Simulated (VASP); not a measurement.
## Be2H: relaxation of cell and atoms with PBE

Crystal: Be2H.

```
Be H
1.0
     4.26658    0.00000    0.00000
    -2.13329    3.69497    0.00000
     0.00000    0.00000    8.04666
Be H
4 2
Direct
  0.50000 0.00000 0.00000
  0.00000 0.50000 0.00000
  0.50000 0.50000 0.00000
  0.00000 0.00000 0.00000
  0.00000 0.00000 0.45334
  0.00000 0.00000 0.54666
```

The cell was generated, and may not be a known phase.

- Program: VASP 6.6.1
- Task: relaxation of cell and atoms
- Functional: PBE
- Potentials or basis: VASP PAW PBE potentials, release 64 (Be, H)
- Cutoff: 600 eV
- k mesh: 12 × 12 × 6
- Occupations: gaussian, width 0.1 eV
- Spin: no spin polarisation
- Dipole correction: no
- Further INCAR settings: ALGO = Normal; EDIFF = 1e-06; IBRION = 2; EDIFFG = -0.01; NSW = 100; ISIF = 3

- Relaxed volume: 21.15 Å³/atom
- Relaxed cell: a = 4.267 Å, b = 4.267 Å, c = 8.046 Å, α = 90.00°, β = 90.00°, γ = 120.00°
- Space group after relaxing (to 0.1 Å): P6/mmm (No. 191)
- Energy gained by relaxing: 0.0 meV/atom
- Ionic steps: 4
- Pressure after relaxing: 0.0 GPa
- Largest force after relaxing: 0.007 eV/Å
- Band gap on the k mesh: zero (bands 5 and 6 overlap by 3.09 eV)

Forces in eV/Å, atoms in the order of the input:
```
Be   0.000  0.000  0.000
Be   0.000  0.000  0.000
Be   0.000  0.000  0.000
Be   0.000  0.000  0.000
H    0.000  0.000 -0.007
H    0.000  0.000  0.007
```

Final structure:
```
Be H
1.0
     4.26711    0.00000    0.00000
    -2.13355    3.69542    0.00000
     0.00000    0.00000    8.04648
Be H
4 2
Cartesian
  2.1336 0.0000 0.0000
  -1.0668 1.8477 0.0000
  1.0668 1.8477 0.0000
  0.0000 0.0000 0.0000
  0.0000 0.0000 3.6480
  4.2671 0.0000 4.3985
```

Levels at points of the mesh, in eV from the Fermi level:
```tsv
k point	band 1	band 2	band 3	band 4	band 5	band 6	band 7	band 8	band 9
(0.00, 0.00, 0.00)	-6.41	-5.55	-1.31	-0.81	-0.81	-0.81	4.86	5.50	5.50
(0.50, 0.00, 0.00)	-5.44	-4.50	-4.48	-0.90	-0.90	1.32	1.41	5.20	6.37
(0.00, 0.00, 0.50)	-6.38	-5.60	-1.21	-0.81	-0.81	-0.81	4.10	5.50	5.51
(0.50, 0.00, 0.50)	-5.43	-4.51	-4.50	-0.90	-0.90	1.36	1.45	5.73	5.92
```

Run time: 3.2 min on 1 thread of Intel Xeon 8259CL (shared host), peak memory 0.31 GiB.
